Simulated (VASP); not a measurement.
Set up this calculation in VASP 6.6.1, as the native input.

```
Task                   : relaxation of cell and atoms
Functional             : LDA
Potentials or basis    : VASP PAW LDA potentials, release 64 (Ti_sv, Al)
Cutoff                 : 500 eV
k mesh                 : 8 × 8 × 3
Occupations            : methfessel-paxton, width 0.02 eV
Spin                   : no spin polarisation
Dipole correction      : no
Further INCAR settings : ALGO = Normal; EDIFF = 1e-07; IBRION = 2; EDIFFG = -0.02; NSW = 60; ISIF = 3
```

The structure of Ti3Al lies in POSCAR:

```
Ti3Al
1.0
    2.9275422200      0.0000000000      0.0000000000
   -1.4637711100      2.5353259400      0.0000000000
    0.0000000000      0.0000000000      9.2263620000
Ti Al
3 1
Direct
    0.6666666667      0.3333333333      0.0000000000
    0.3333333333      0.6666666667      0.7505940000
    0.3333333333      0.6666666667      0.2494060000
    0.6666666667      0.3333333333      0.5000000000
```

One way to write it, as run:

INCAR

```
SYSTEM = Ti3Al
  ALGO = Normal
  EDIFF = 1E-7
  EDIFFG = -0.02
  ENCUT = 500
  GGA_COMPAT = .False.
  IBRION = 2
  ISIF = 3
  ISMEAR = 1
  LASPH = .True.
  LCHARG = .False.
  LREAL = .False.
  LWAVE = .False.
  NELM = 120
  NELMIN = 4
  NSW = 60
  PREC = Accurate
  SIGMA = 0.02
```

KPOINTS

```
k-points
0
Gamma
  8 8 3
  0 0 0
```

Potentials or basis: VASP PAW LDA potentials, release 64 (Ti_sv, Al).

The run is started by

```sh
$ cat potpaw_LDA.64/Ti_sv/POTCAR potpaw_LDA.64/Al/POTCAR > POTCAR
$ mpirun -np 1 vasp_std > vasp.out
```

It gave:

```
Relaxed volume                        : 16.04 Å³/atom
Relaxed cell                          : a = 2.866 Å, b = 2.866 Å, c = 9.020 Å, α = 90.00°, β = 90.00°, γ = 120.00°
Space group after relaxing (to 0.1 Å) : P-6m2 (No. 187)
Energy gained by relaxing             : 27.0 meV/atom
Ionic steps                           : 8
Pressure after relaxing               : -0.1 GPa
Largest force after relaxing          : 0.004 eV/Å
Band gap on the k mesh                : zero (an odd number of electrons rules out a gap without spin polarisation)
```

It took 4 min on 1 thread of Intel Xeon 8481C (shared host), peak memory 0.18 GiB.
